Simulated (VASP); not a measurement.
CsPbBr3:

```
Cs Pb Br
1.0
     5.94863    0.00000    0.00000
     0.00000    5.94863    0.00000
     0.00000    0.00000    5.94863
Cs Pb Br
1 1 3
Direct
  0.00000 0.00000 0.00000
  0.50000 0.50000 0.50000
  0.50000 0.50000 0.00000
  0.50000 0.00000 0.50000
  0.00000 0.50000 0.50000
```

```yaml
Program: VASP 6.6.1
Task: relaxation of cell and atoms
Functional: PBEsol
Potentials_or_basis: VASP PAW PBE potentials, release 64 (Cs_sv, Pb_d, Br)
Cutoff: 500 eV
k_mesh: 4 × 4 × 4
Occupations: gaussian, width 0.02 eV
Spin: no spin polarisation
```

At the start: pressure -0.7 GPa; volume 42.10 Å³/atom.

Q: Where does the relaxation end?

A: Over 3 steps the energy falls by 3.1 meV/atom and the volume is 40.69 Å³/atom (-3.4 %); space group Pm-3m (No. 221, to 0.1 Å) before and after.

Step by step:
| step | energy change (eV) | largest force (eV/Å) | pressure (GPa) | volume (Å³) |
| --- | --- | --- | --- | --- |
| 1 | 0.0000 | 0.0000 | -0.68 | 210.50 |
| 2 | -0.0144 | 0.0000 | -0.17 | 205.13 |
| 3 | -0.0153 | 0.0000 | 0.00 | 203.44 |

Final structure:
```cif
data_structure
_symmetry_space_group_name_H-M 'P 1'
_symmetry_Int_Tables_number 1
_cell_length_a 5.8814
_cell_length_b 5.8814
_cell_length_c 5.8814
_cell_angle_alpha 90.000
_cell_angle_beta 90.000
_cell_angle_gamma 90.000
_cell_volume 203.44
loop_
_atom_site_label
_atom_site_type_symbol
_atom_site_fract_x
_atom_site_fract_y
_atom_site_fract_z
_atom_site_occupancy
Cs1 Cs 0.00000 0.00000 0.00000 1
Pb1 Pb 0.50000 0.50000 0.50000 1
Br1 Br 0.50000 0.50000 0.00000 1
Br2 Br 0.50000 0.00000 0.50000 1
Br3 Br 0.00000 0.50000 0.50000 1
```

Caveat: the PAW data sets were made with another functional, which shifts forces and pressure a little.

Cost: the PBEsol cell relaxation behind this (5 atoms in its input) took 4.6 min of wall time on one MPI rank of Intel Xeon 8259CL. The command was `mpirun -np 1 vasp_std > vasp.out`. The host was shared, so the time is rough.
